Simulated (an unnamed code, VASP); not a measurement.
Ga8Sb3P5: VASP beside the unnamed code

```
Ga Sb P
1.0
    -0.01163    5.70304    5.70304
     5.69141    0.00000    5.69141
     5.69141    5.69141    0.00000
Ga Sb P
8 3 5
Cartesian
  0.0999 -0.0999 -0.0999
  2.8446 2.8468 -0.1659
  2.8446 -0.1659 2.8468
  5.8573 2.8468 2.8468
  -0.0935 2.9228 2.9228
  2.7686 5.7849 2.9228
  2.7686 2.9228 5.7849
  5.6709 5.7119 5.7119
  1.4196 1.4288 1.4288
  4.2626 4.2718 1.4288
  4.2626 1.4288 4.2718
  7.1114 4.2714 4.2714
  1.4293 4.2621 4.2621
  4.2506 7.1322 4.2747
  4.2506 4.2747 7.1322
  7.1081 7.1322 7.1322
```

Alike in both runs: task single point; functional PBEsol; k mesh 3 × 3 × 3; occupations gaussian, width 0.1 eV; no spin polarisation.

|  | VASP | unnamed code |
| --- | --- | --- |
| version | VASP 6.6.1 | unnamed code |
| potentials or method | VASP PAW PBE potentials, release 64 (Ga_d, Sb, P) | scalar-relativistic, plane waves, PAW |
| plane-wave cutoff (eV) | 500 | 420 |
| valence electrons in the cell | 144 | 174 |

|  | VASP | unnamed code | unnamed code less VASP |
| --- | --- | --- | --- |
| gap on the k mesh at the Fermi level (eV) | none | none | - |
| pressure (GPa) | 0.1 | 0.1 | 0.00 |
| rms of the force components (eV/Å) | 0.024 | 0.019 | -0.0055 |

VASP's potentials were made for PBE, not for PBEsol. Atom by atom the forces differ by 0.006 eV/Å (rms over components). A gap of «none» marks a metal or a gap that the smearing closes. The functional is the same, so the differences come from potentials, cutoffs and numerics. VASP's potentials hold 144 valence electrons a cell and the unnamed code's 174, so a difference there can come from the potentials and not from the codes.

Neither program's run includes spin-orbit coupling.

Time and hardware:

|  | VASP | unnamed code |
| --- | --- | --- |
| wall time | not given | 5.2 s |
| run on | 1 core | 4 threads |
| processor | virtual AMD Turin | Intel Xeon 6975P-C (Granite Rapids) |
| launch command | `mpirun -np 1 vasp_std > vasp.out` | `dft run input.yaml --threads 4 --pin off --max-ram 10240MiB --backend cpu --events-out ev --progress --plain --runs-dir out` |

Each run was timed once on a shared host, so it is rough. A run may also have computed things that aren't shown. The unnamed code was a development build. These times show the scale of the cost.
